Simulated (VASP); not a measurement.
# La (P6_3/mmc) in VASP: single point with PBE

Aim: the single point of La with PBE.

Everything below comes from runs of VASP 6.6.1. Logs are shortened: lines on timing, memory, paths and dates and some standing lists are left out, and cuts for length are marked.

**1. The cell of the first run**

It takes space group P6_3/mmc (No. 194, hexagonal). Conventional cell: a = 3.770 Å, b = 3.770 Å, c = 12.130 Å, α = 90.00°, β = 90.00°, γ = 120.00°. La (site symmetry -3m) has 12 La at 3.73 to 3.77 Å within 4.9 Å. Within 4.9 Å of La (site symmetry -6m2) lie 12 La at 3.73 to 3.77 Å.

**2. Single point, PBE, non-collinear spin, zero start, spin-orbit coupling**

INCAR

```
PREC = Accurate
ENCUT = 500
EDIFF = 1E-6
ISMEAR = 0
SIGMA = 0.05
LREAL = F
LASPH = T
NELM = 200
ALGO = Normal
ISIF = 2
LWAVE = F
LCHARG = T
MAGMOM = 0 0 0 0 0 0 0 0 0 0 0 0
LORBIT = 11
LSORBIT = T
GGA_COMPAT = F
LORBMOM = T
LMAXMIX = 6
GGA = PE
LVHAR = T
NBANDS = 58
```

KPOINTS

```
regular mesh
0
Gamma
  8 8 2
```

POSCAR

```
La
1.0
    3.7699997916      0.0000000000      0.0000000000
   -1.8849998958      3.2649155918      0.0000000000
    0.0000000000      0.0000000000     12.1299993295
La
4
Direct
    0.0000000000      0.0000000000      0.0000000000
    0.0000000000      0.0000000000      0.5000000000
    0.3333333333      0.6666666667      0.2500000000
    0.6666666667      0.3333333333      0.7500000000
```

Potentials or basis: VASP PAW PBE potentials, release 64 (La).

On the command line:

```sh
$ cat potpaw_PBE.64/La/POTCAR > POTCAR
$ mpirun -np 1 vasp_ncl > vasp.out
```

OUTCAR:

```text
PREC = Accurate
   ENCUT = 500
   EDIFF = 1E-6
   ISMEAR = 0
   LREAL = F
   LASPH = T
   NELM = 200
   ISIF = 2
   LORBIT = 11
   LSORBIT = T
   GGA = PE

 ion  position               nearest neighbor table
   1  0.000  0.000  0.000-
   2  0.000  0.000  0.500-
   3  0.333  0.667  0.250-
   4  0.667  0.333  0.750-

  LATTYP: Found a hexagonal cell.
 ALAT       =     3.7699997916
 C/A-ratio  =     3.2175066313

  Lattice vectors:

 A1 = (   3.7699997916,   0.0000000000,   0.0000000000)
 A2 = (  -1.8849998958,   3.2649155918,   0.0000000000)
 A3 = (   0.0000000000,   0.0000000000,  12.1299993295)

Analysis of symmetry for initial positions (statically):
=====================================================================
 Subroutine PRICEL returns:
 Original cell was already a primitive cell.

 Routine SETGRP: Setting up the symmetry group for a
 hexagonal supercell.

 Subroutine GETGRP returns: Found 24 space group operations
 (whereof 12 operations were pure point group operations)
 out of a pool of 24 trial point group operations.

The static configuration has the point symmetry D_3d.
 The point group associated with its full space group is D_6h.

Analysis of symmetry for dynamics (positions and initial velocities):
=====================================================================
 Subroutine PRICEL returns:
 Original cell was already a primitive cell.

 Routine SETGRP: Setting up the symmetry group for a
 hexagonal supercell.

 Subroutine GETGRP returns: Found 24 space group operations
 (whereof 12 operations were pure point group operations)
 out of a pool of 24 trial point group operations.

The dynamic configuration has the point symmetry D_3d.
 The point group associated with its full space group is D_6h.

Analysis of structural, dynamic, and magnetic symmetry:
=====================================================================
 Subroutine PRICEL returns:
 Original cell was already a primitive cell.

 Routine SETGRP: Setting up the symmetry group for a
 hexagonal supercell.

 Subroutine GETGRP returns: Found 24 space group operations
 (whereof 12 operations were pure point group operations)
 out of a pool of 24 trial point group operations.

The overall configuration has the point symmetry D_3d.
 The point group associated with its full space group is D_6h.

 Subroutine INISYM returns: Found 24 space group operations
 (whereof 12 operations are pure point group operations),
 and found     1 'primitive' translations

----------------------------------------------------------------------------------------

                                     Primitive cell

  volume of cell :     149.3049

  direct lattice vectors                    reciprocal lattice vectors
     3.769999792  0.000000000  0.000000000     0.265252004  0.153143316  0.000000000
    -1.884999896  3.264915592  0.000000000     0.000000000  0.306286632  0.000000000
     0.000000000  0.000000000 12.129999330     0.000000000  0.000000000  0.082440235

  length of vectors
     3.769999792  3.769999792 12.129999330     0.306286632  0.306286632  0.082440235

  position of ions in fractional coordinates (direct lattice)
     0.000000000  0.000000000  0.000000000
     0.000000000  0.000000000  0.500000000
     0.333333333  0.666666667  0.250000000
     0.666666667  0.333333333  0.750000000

  ion indices of the primitive-cell ions
   primitive index   ion index
                 1           1
                 2           2
                 3           3
                 4           4

----------------------------------------------------------------------------------------

 KPOINTS: regular mesh

Automatic generation of k-mesh.
 Grid dimensions read from file:
 generate k-points for:    8    8    2

 Generating k-lattice:

  Cartesian coordinates                     Fractional coordinates (reciprocal lattice)
     0.033156501  0.019142914  0.000000000     0.125000000  0.000000000  0.000000000
     0.000000000  0.038285829  0.000000000     0.000000000  0.125000000  0.000000000
[... 64 lines left out ...]
   NELECT =      44.0000    total number of electrons
   NUPDOWN=      -1.0000    fix difference up-down
   EMIN   =  10.00;   EMAX   =-10.00  energy-range for DOS
   EFERMI =   0.00;   METHOD = LEGACY
   ISMEAR =     0;   SIGMA  =   0.05  broadening in eV -4-tet -1-fermi 0-gaus
   EFERMI_NEDOS =   21; number of points for ismear=-14 and -15
   IALGO  =     38    algorithm
   IMIX   =      4    mixing-type and parameters
     AMIX     =   0.40;   BMIX     =  1.00
     AMIX_MAG =   1.60;   BMIX_MAG =  1.00
  volume/ion in A,a.u.               =      37.33       251.89
  Fermi-wavevector in a.u.,A,eV,Ry     =   1.089434  2.058732 16.148307  1.186867
  Thomas-Fermi vector in A             =   2.225637
   LORBIT       =     11    0 simple, 1 ext, 2 COOP (PROOUT), +10 PAW based schemes
   GGA     = PE    functional components
   LHFCALC =     F    Hartree Fock is set to
   AEXX    =    0.0000 exact exchange contribution
   IVDW    =     0    specifies the selected vdW correction
   LEPSILON=     F    determine dielectric tensor
   LRPA    =     F    only Hartree local field effects (RPA)
 Gauss-broadening in eV      SIGMA  =   0.05
  energy-cutoff  :      500.00
  volume of cell :      149.30
 maximum number of plane-waves:      7644
 NGX is ok and might be reduce to    28

 number of electron      43.9999999 magnetization       0.0000000     -0.0000000      0.0000000

 number of electron      43.9999999 magnetization       0.0000000     -0.0000000     -0.0000000

 number of electron      43.9999999 magnetization       0.0000000      0.0000000      0.0000000

 Free energy of the ion-electron system (eV)
  ---------------------------------------------------
  ext. energy  EPLUGINS =         0.00000000
  ---------------------------------------------------
  free energy    TOTEN  =       -20.74933828 eV

  energy without entropy =      -20.74086935  energy(sigma->0) =      -20.74510382

 E-fermi :   7.8117     XC(G=0):  -9.5428

 val. band max:        7.8085529928   @ k =   0.3750  -0.0000   0.0000
 cond. band min:       7.8329735690   @ k =   0.2500   0.1250   0.0000
 fundamental gap:      0.0244205762
 Fermi energy:         7.8117461333

 k-point     1 :       0.0000    0.0000    0.0000
  band No.  band energies     occupation
      1     -25.0640      1.00000
      2     -25.0640      1.00000
      3     -24.9676      1.00000
      4     -24.9676      1.00000
      5     -24.9607      1.00000
      6     -24.9607      1.00000
[... 1169 lines left out ...]
     55       8.8308      0.00000
     56       8.8308      0.00000
 [bands above 56 left out]

------------------------ aborting loop because EDIFF is reached ----------------------------------------

  FORCE on cell =-STRESS in cart. coord.  units (eV):
  Direction    XX          YY          ZZ          XY          YZ          ZX
  --------------------------------------------------------------------------------------
  -------------------------------------------------------------------------------------
  Total       -0.2981056     -0.2981056     -0.0835333      0.0000000      0.0000000     -0.0000000
  in kB       -3.1989442     -3.1989442     -0.8963880      0.0000000      0.0000000     -0.0000000
  external PRESSURE =      -2.4314255 kB  Pullay stress =       0.0000000 kB

 VOLUME and BASIS-vectors are now :
 -----------------------------------------------------------------------------
  energy-cutoff  :      500.00
  volume of cell :      149.30
      direct lattice vectors                 reciprocal lattice vectors
     3.769999792  0.000000000  0.000000000     0.265252004  0.153143316  0.000000000
    -1.884999896  3.264915592  0.000000000     0.000000000  0.306286632  0.000000000
     0.000000000  0.000000000 12.129999330     0.000000000  0.000000000  0.082440235

 POSITION                                       TOTAL-FORCE (eV/Angst)
 -----------------------------------------------------------------------------------
      0.00000      0.00000      0.00000        -0.000000      0.000000     -0.000000
      0.00000      0.00000      6.06500        -0.000000      0.000000     -0.000000
     -0.00000      2.17661      3.03250        -0.000000     -0.000000      0.000000
      1.88500      1.08831      9.09750         0.000000     -0.000000      0.000000
 -----------------------------------------------------------------------------------
    total drift:                               -0.000000      0.000000      0.000000

  FREE ENERGIE OF THE ION-ELECTRON SYSTEM (eV)
  ---------------------------------------------------
  free  energy   TOTEN  =       -20.7493382847 eV

  energy  without entropy=      -20.7408693463  energy(sigma->0) =      -20.74510382

 orbital moment (x)

 # of ion     p       d       f       tot
 ------------------------------------------------
  1        -0.000   0.000   0.000   0.000
  2        -0.000  -0.000  -0.000  -0.000
  3         0.000   0.000  -0.000   0.000
  4        -0.000   0.000  -0.000   0.000
 ------------------------------------------------
           -0.000   0.000  -0.000   0.000

 orbital moment (y)

 # of ion     p       d       f       tot
 ------------------------------------------------
  1         0.000   0.000  -0.000  -0.000
  2        -0.000   0.000  -0.000  -0.000
  3        -0.000  -0.000  -0.000  -0.000
  4        -0.000  -0.000  -0.000  -0.000
 ------------------------------------------------
           -0.000  -0.000  -0.000  -0.000

 orbital moment (z)

 # of ion     p       d       f       tot
 ------------------------------------------------
  1         0.000   0.000   0.000   0.000
  2         0.000   0.000   0.000   0.000
  3         0.000   0.000   0.000   0.000
  4         0.000   0.000   0.000   0.000
 ------------------------------------------------
            0.000   0.000   0.000   0.000

 Spin-Orbit-Coupling matrix elements

 Ion:    1  E_soc:     -0.5973366
 l=   1
     0.0000000    -0.0984273    -0.0985692
    -0.0984273     0.0000000    -0.0984273
    -0.0985692    -0.0984273     0.0000000
 l=   2
     0.0000000    -0.0002148     0.0000000    -0.0002148    -0.0008189
    -0.0002148     0.0000000    -0.0005100    -0.0001186    -0.0002148
     0.0000000    -0.0005100     0.0000000    -0.0005100     0.0000000
    -0.0002148    -0.0001186    -0.0005100     0.0000000    -0.0002148
    -0.0008189    -0.0002148     0.0000000    -0.0002148     0.0000000
 l=   3
     0.0000000    -0.0000240     0.0000000     0.0000000     0.0000000    -0.0000240    -0.0000767
    -0.0000240     0.0000000    -0.0000223     0.0000000    -0.0000223    -0.0000710    -0.0000107
     0.0000000    -0.0000223     0.0000000    -0.0000574    -0.0000067    -0.0000223     0.0000000
     0.0000000     0.0000000    -0.0000574     0.0000000    -0.0000574     0.0000000     0.0000000
[... 49 lines left out ...]
 l=   2
     0.0000000    -0.0002234     0.0000000    -0.0002234    -0.0007536
    -0.0002234     0.0000000    -0.0006146    -0.0002498    -0.0002234
     0.0000000    -0.0006146     0.0000000    -0.0006146     0.0000000
    -0.0002234    -0.0002498    -0.0006146     0.0000000    -0.0002234
    -0.0007536    -0.0002234     0.0000000    -0.0002234     0.0000000
 l=   3
     0.0000000    -0.0000197     0.0000000     0.0000000     0.0000000    -0.0000197    -0.0000767
    -0.0000197     0.0000000    -0.0000217     0.0000000    -0.0000217    -0.0000336    -0.0000101
     0.0000000    -0.0000217     0.0000000    -0.0000592    -0.0000105    -0.0000217     0.0000000
     0.0000000     0.0000000    -0.0000592     0.0000000    -0.0000592     0.0000000     0.0000000
     0.0000000    -0.0000217    -0.0000105    -0.0000592     0.0000000    -0.0000217     0.0000000
    -0.0000197    -0.0000336    -0.0000217     0.0000000    -0.0000217     0.0000000    -0.0000101
    -0.0000767    -0.0000101     0.0000000     0.0000000     0.0000000    -0.0000101     0.0000000

 total charge

# of ion       s       p       d       f       tot
--------------------------------------------------
    1        2.065   5.554   0.886   0.086   8.592
    2        2.065   5.554   0.886   0.086   8.592
    3        2.067   5.559   0.883   0.077   8.587
    4        2.067   5.559   0.883   0.077   8.587
--------------------------------------------------
tot          8.265  22.227   3.538   0.327  34.356

 magnetization (x)

# of ion       s       p       d       f       tot
--------------------------------------------------
    1        0.000   0.000  -0.000   0.000   0.000
    2        0.000  -0.000  -0.000  -0.000  -0.000
    3       -0.000  -0.000   0.000   0.000   0.000
    4        0.000   0.000  -0.000   0.000   0.000
--------------------------------------------------
tot          0.000   0.000  -0.000   0.000  -0.000

 magnetization (y)

# of ion       s       p       d       f       tot
--------------------------------------------------
    1        0.000   0.000   0.000  -0.000  -0.000
    2        0.000   0.000   0.000   0.000   0.000
    3        0.000   0.000   0.000   0.000   0.000
    4        0.000  -0.000   0.000   0.000   0.000
--------------------------------------------------
tot          0.000   0.000   0.000   0.000   0.000

 magnetization (z)

# of ion       s       p       d       f       tot
--------------------------------------------------
    1        0.000   0.000   0.000  -0.000   0.000
    2        0.000   0.000   0.000  -0.000   0.000
    3        0.000   0.000   0.000   0.000   0.000
    4        0.000   0.000   0.000   0.000   0.000
--------------------------------------------------
tot          0.000   0.000   0.000  -0.000   0.000
```

It took 12 min on 1 thread of Intel Xeon Platinum 8259CL at 2.50GHz (Skylake/Cascade Lake), shared host; peak memory 0.66 GiB.

What came out:

- Free energy: -20.7493 eV
- Pressure: -0.2 GPa
- Net moment: 0.00 μB per cell
- Valence electrons inside the program's atomic spheres: La 8.59

Moments on the atoms (μB; x, y, z):
```
La  0.00 0.00 0.00
La  0.00 0.00 0.00
La  0.00 0.00 0.00
La  0.00 0.00 0.00
```
